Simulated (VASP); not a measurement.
Here is a VASP 6.6.1 calculation.

File INCAR:

```
  ALGO = Normal
  DIPOL = 0.5 0.5 0.500
  EDIFF = 1E-6
  ENCUT = 520
  GGA = PE
  GGA_COMPAT = False
  IDIPOL = 3
  ISIF = 2
  ISMEAR = 0
  IVDW = 12
  LASPH = True
  LCHARG = False
  LDIPOL = True
  LREAL = False
  LWAVE = False
  NBANDS = 19
  NELM = 120
  NELMDL = -8
  PREC = Accurate
  SIGMA = 0.02
```

The input KPOINTS:

```
k-points
0
Gamma
  9 9 1
```

POSCAR

```
ZrO2
1.0
    3.4620000000      0.0000000000      0.0000000000
   -1.7310000000      2.9981799479      0.0000000000
    0.0000000000      0.0000000000     32.0000000000
Zr O
1 2
Direct
    0.0000000000      0.0000000000      0.5000000000
    0.3333333333      0.6666666667      0.5302343750
    0.6666666667      0.3333333333      0.4697656250
```

Potentials or basis: VASP PAW PBE potentials, release 64 (Zr_sv, O).

Command:

```sh
$ cat potpaw_PBE.64/Zr_sv/POTCAR potpaw_PBE.64/O/POTCAR > POTCAR
$ mpirun -np 1 vasp_std > vasp.out
```

Task: What does it give for the band gap on the k mesh?

Result: 3.71 eV (least direct gap 4.09 eV).

Task: What does it give for the dispersion energy per atom?

Result: -0.106 eV.

Task: Estimate the largest force.

Result: 1.112 eV/Å.

Forces in eV/Å, atoms in the order of the input:
```
Zr   0.000  0.000  0.000
O    0.000  0.000 -1.112
O    0.000  0.000  1.112
```

Timing: the PBE+D3(BJ) single point behind this (3 atoms in its input) took 2.3 min (wall time) on one MPI rank of Intel Xeon 8481C. The host was shared with other jobs.
